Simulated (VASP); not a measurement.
A run of VASP 6.6.1:

File INCAR:

```
SYSTEM = BiSe
  PREC = Accurate
  ENCUT = 600
  EDIFF = 1E-6
  ISMEAR = 0
  SIGMA = 0.1
  LREAL = .FALSE.
  LASPH = .TRUE.
  NELM = 100
  ALGO = Fast
  ISIF = 3
  LWAVE = .FALSE.
  LCHARG = .FALSE.
  GGA = CA
  IBRION = 2
  NSW = 70
  EDIFFG = -0.005
```

The input KPOINTS:

```
Automatic mesh
0
G
  12 12 12
  0 0 0
```

POSCAR

```
BiSe
1.0
    0.0000000000      3.0812881166      3.0812881166
    3.0812881166      0.0000000000      3.0812881166
    3.0812881166      3.0812881166      0.0000000000
Bi Se
1 1
Direct
    0.0000000000      0.0000000000      0.0000000000
    0.5000000000      0.5000000000      0.5000000000
```

Potentials or basis: VASP PAW LDA potentials, release 64 (Bi_d, Se).

Run with:

```console
$ cat potpaw_LDA.64/Bi_d/POTCAR potpaw_LDA.64/Se/POTCAR > POTCAR
$ mpirun -np 1 vasp_std > vasp.out
```

Hardware: 1 thread of AMD EPYC 9R45 (Zen 5) (shared host).

Question: Estimate the wall time of this run.

Answer: Wall time 120 s on 1 thread of AMD EPYC 9R45 (Zen 5), on a shared host, peak memory 0.21 GiB. Counts: scf iterations 34, k points 72, ion steps 3.
